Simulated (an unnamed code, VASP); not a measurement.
**Two plane-wave programs on HfSiO4**

Contents of INCAR:

```
SYSTEM = HfSiO4
ALGO = Normal
EDIFF = 1E-6
ENCUT = 520
GGA = PE
ISIF = 2
ISMEAR = -1
LASPH = .TRUE.
LCHARG = .FALSE.
LREAL = .FALSE.
LWAVE = .FALSE.
NBANDS = 50
NELM = 60
PREC = Accurate
SIGMA = 0.02
```

The input KPOINTS:

```
k-points
0
G
  6 6 6
  0 0 0
```

The input POSCAR:

```
HfSiO4
1.0
   -3.2908246607      3.2908246607      2.9857636491
    3.2908246607     -3.2908246607      2.9857636491
    3.2908246607      3.2908246607     -2.9857636491
Hf Si O
2 2 8
Direct
    0.7500000000      0.2500000000      0.5000000000
    0.0000000000      0.0000000000      0.0000000000
    0.2500000000      0.7500000000      0.5000000000
    0.5000000000      0.5000000000      0.0000000000
    0.1352530585      0.3198799958      0.8153730627
    0.0698799958      0.7545069331      0.6846269373
    0.5045069331      0.3198799958      0.1846269373
    0.0698799958      0.3852530585      0.3153730627
    0.6147469415      0.9301200042      0.6846269373
    0.6801200042      0.8647469415      0.1846269373
    0.2454930669      0.9301200042      0.3153730627
    0.6801200042      0.4954930669      0.8153730627
```

Input for the unnamed code:

```yaml
crystal:
  lattice:
    - [-3.2908246607, 3.2908246607, 2.9857636491]
    - [3.2908246607, -3.2908246607, 2.9857636491]
    - [3.2908246607, 3.2908246607, -2.9857636491]
  atoms:
    - { symbol: Hf, position: [0.75, 0.25, 0.5] }
    - { symbol: Hf, position: [0.0, 0.0, 0.0] }
    - { symbol: Si, position: [0.25, 0.75, 0.5] }
    - { symbol: Si, position: [0.5, 0.5, 0.0] }
    - { symbol: O, position: [0.1352530585, 0.3198799958, 0.8153730627] }
    - { symbol: O, position: [0.0698799958, 0.7545069331, 0.6846269373] }
    - { symbol: O, position: [0.5045069331, 0.3198799958, 0.1846269373] }
    - { symbol: O, position: [0.0698799958, 0.3852530585, 0.3153730627] }
    - { symbol: O, position: [0.6147469415, 0.9301200042, 0.6846269373] }
    - { symbol: O, position: [0.6801200042, 0.8647469415, 0.1846269373] }
    - { symbol: O, position: [0.2454930669, 0.9301200042, 0.3153730627] }
    - { symbol: O, position: [0.6801200042, 0.4954930669, 0.8153730627] }
kpoints:
  mp_grid: { grid: [6, 6, 6] }
  band_path:
    path:
      - [[0.0, 0.0, 0.0], [-5.027740206718e-18, 5.027740206718e-18, 0.5], [-0.5, 0.5, 0.5], [0.0, 0.0, 0.0], [0.4557981066828, 0.4557981066828, -0.4557981066828]]
      - [[-0.4557981066828, 0.5442018933172, 0.4557981066828], [-0.5, 0.5, 0.5]]
      - [[-5.027740206718e-18, 5.027740206718e-18, 0.5], [0.25, 0.25, 0.25], [8.152796000046e-17, 0.5, -8.152796000046e-17], [0.0, 0.0, 0.0]]
    npoints: 10
hamiltonian:
  xc: pbe
scf:
  occupations: { method: fermi_dirac, width: 0.02 }
  n_extra_bands: 7
output:
  forces: true
  stress: true
  eigenvalues: true
```

Alike in both runs: task single point; functional PBE; k mesh 6 × 6 × 6; occupations fermi-dirac, width 0.02 eV; no spin polarisation.

|  | VASP | unnamed code |
| --- | --- | --- |
| version | VASP 6.6.1 | unnamed code |
| potentials or method | VASP PAW PBE potentials, release 64 (Hf_pv, Si, O) | plane waves, PAW |
| plane-wave cutoff (eV) | 520 | 420 |
| valence electrons in the cell | 76 | 108 |

```csv
,VASP,unnamed code,unnamed code less VASP
gap on the k mesh at the Fermi level (eV),5.39,5.44,+0.056
pressure (GPa),4.7,6.4,+1.67
"traceless stress, the component that is largest in VASP (GPa)",0.67,0.42,-0.246
rms of the force components (eV/Å),0.223,0.131,-0.0916
```

Atom by atom the forces differ by 0.092 eV/Å (rms over components). With one functional, cell and mesh, what is left measures potentials, basis and numerics. VASP's potentials hold 76 valence electrons a cell and the unnamed code's 108, so a difference there can come from the potentials and not from the codes.

Neither program's run includes spin-orbit coupling.

Time and hardware:

|  | unnamed code | VASP |
| --- | --- | --- |
| wall time | 11 s | not given |
| run on | 4 threads | 1 core |
| processor | Arm Neoverse V1 | AMD EPYC 9R45 (Zen 5) |
| launch command | `dft run input.yaml --threads 4 --pin off --max-ram 7372MiB --backend cpu --events-out ev --progress --plain --runs-dir out` | `mpirun -np 1 vasp_std > vasp.out` |

Each run was timed once on a shared host, so it is rough. A time includes anything else that the run computed. The unnamed code was a development build.
